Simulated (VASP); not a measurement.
Wanted: the native input for a VASP 6.6.1 run.

```
Task                   : relaxation of cell and atoms
Functional             : PBE
Potentials or basis    : VASP PAW PBE potentials, release 64 (Cd, S)
Cutoff                 : 600 eV
k mesh                 : 6 × 6 × 6
Occupations            : gaussian, width 0.1 eV
Spin                   : no spin polarisation
Dipole correction      : no
Further INCAR settings : ALGO = Normal; EDIFF = 1e-07; IBRION = 2; EDIFFG = -0.01; NSW = 100; ISIF = 3
```

The structure of Cd7S lies in POSCAR:

```
Cd7S
1.0
    5.9598567921      0.0000000000      0.0000000000
   -2.9799283961      5.1613873849      0.0000000000
    0.0000000000      0.0000000000      5.8969031522
Cd S
7 1
Direct
    0.4998420407      0.9996840815      0.0000000000
    0.4998420407      0.5001579593      0.0000000000
    0.0003159185      0.5001579593      0.0000000000
    0.3298790026      0.1649395013      0.5000000000
    0.8350604987      0.1649395013      0.5000000000
    0.8350604987      0.6701209974      0.5000000000
    0.3333333333      0.6666666667      0.5000000000
    0.0000000000      0.0000000000      0.0000000000
```

The cell was generated, and may not be a known phase.

These files were run (other wordings do the same):

INCAR

```
PREC = Accurate
ENCUT = 600
EDIFF = 1E-7
ISMEAR = 0
SIGMA = 0.1
LREAL = F
LASPH = T
NELM = 100
ALGO = Normal
ISIF = 3
LWAVE = F
LCHARG = F
GGA = PE
IBRION = 2
NSW = 100
EDIFFG = -0.01
```

KPOINTS

```
regular mesh
0
Gamma
  6 6 6
```

Potentials or basis: VASP PAW PBE potentials, release 64 (Cd, S).

Launch:

```sh
$ cat potpaw_PBE.64/Cd/POTCAR potpaw_PBE.64/S/POTCAR > POTCAR
$ mpirun -np 1 vasp_std > vasp.out
```

It gave:

The relaxed volume is 22.90 Å³/atom and the relaxed cell is a = 5.948 Å, b = 5.948 Å, c = 5.980 Å, α = 90.00°, β = 90.00°, γ = 120.00°. The space group after relaxing (to 0.1 Å) is P-6m2 (No. 187). The energy gained by relaxing is 0.4 meV/atom. The ionic steps are 8 and the pressure after relaxing is 0.0 GPa. The largest force after relaxing is 0.005 eV/Å and the band gap on the k mesh is zero (bands 45 and 46 overlap by 0.48 eV).

Caveat: semilocal functionals underestimate gaps, and a narrow one can read as zero.

It took 41 min on 1 thread of Intel Xeon 8259CL, on a shared host, peak memory 0.5 GiB.
